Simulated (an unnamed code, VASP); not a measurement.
**Zr: VASP beside the unnamed code**

INCAR

```
  PREC = Accurate
  ENCUT = 500
  EDIFF = 1E-7
  ISMEAR = 1
  SIGMA = 0.1
  LREAL = False
  LASPH = True
  NELM = 120
  ALGO = Normal
  ISIF = 3
  LWAVE = False
  LCHARG = False
  GGA = PS
  IBRION = 2
  NSW = 80
  EDIFFG = -0.01
  GGA_COMPAT = False
  NELMIN = 4
```

The input KPOINTS:

```
regular mesh
0
Gamma
  18 18 10
```

POSCAR

```
Zr
1.0
    3.2320000000      0.0000000000      0.0000000000
   -1.6160000000      2.7989941050      0.0000000000
    0.0000000000      0.0000000000      5.1470000000
Zr
2
Direct
    0.3333333333      0.6666666667      0.2500000000
    0.6666666667      0.3333333333      0.7500000000
```

Input for the unnamed code:

```yaml
crystal:
  lattice:
    - [3.232, 0.0, 0.0]
    - [-1.616, 2.798994105, 0.0]
    - [0.0, 0.0, 5.147]
  atoms:
    - { symbol: Zr, position: [0.3333333333, 0.6666666667, 0.25] }
    - { symbol: Zr, position: [0.6666666667, 0.3333333333, 0.75] }
scf:
  occupations: { method: methfessel_paxton, width: 0.1 }
output:
  forces: true
  stress: true
  eigenvalues: true
  write_density: true
  write_potential: true
  elf: true
  volumetric_format: npy
kpoints:
  mp_grid: { grid: [18, 18, 10] }
hamiltonian:
  xc: pbesol
relax:
  f_tol: 0.01
  adjacent_minimum: "off"
  cell: { stress_tol: 0.05 }
```

Alike in both runs: task relaxation of cell and atoms; functional PBEsol; k mesh 18 × 18 × 10; occupations methfessel-paxton of order 1, width 0.1 eV; no spin polarisation.

|  | VASP | unnamed code |
| --- | --- | --- |
| version | VASP 6.6.1 | unnamed code |
| potentials or method | VASP PAW PBE potentials, release 64 (Zr_sv) | scalar-relativistic, plane waves, PAW |
| plane-wave cutoff (eV) | 500 | 420 |
| valence electrons in the cell | 24 | 24 |

|  | VASP | unnamed code | unnamed code less VASP |
| --- | --- | --- | --- |
| gap on the k mesh at the Fermi level, each at its own relaxed structure (eV) | none | none | - |
| relaxed volume (Å³/atom) | 22.47 | 22.46 | -0.004 |
| relaxed length of the cell vector where the two differ most in proportion (Å) | 3.187 | 3.187 | -0.0002 |

VASP's potentials were made for PBE, not for PBEsol. A gap of «none» marks a metal or a gap that the smearing closes.

Run times:

- unnamed code: 27 s of wall time on 1 thread of an Intel Xeon 6975P-C (Granite Rapids), started by `dft run input.yaml --threads 1 --pin off --max-ram 3072MiB --backend cpu --events-out ev --progress --plain --runs-dir out`.

Each run was timed once on a host shared with other jobs, which can slow it. The unnamed code's time covers its whole relaxation, of 6 steps. The unnamed code was a development build. These times show the scale of the cost.
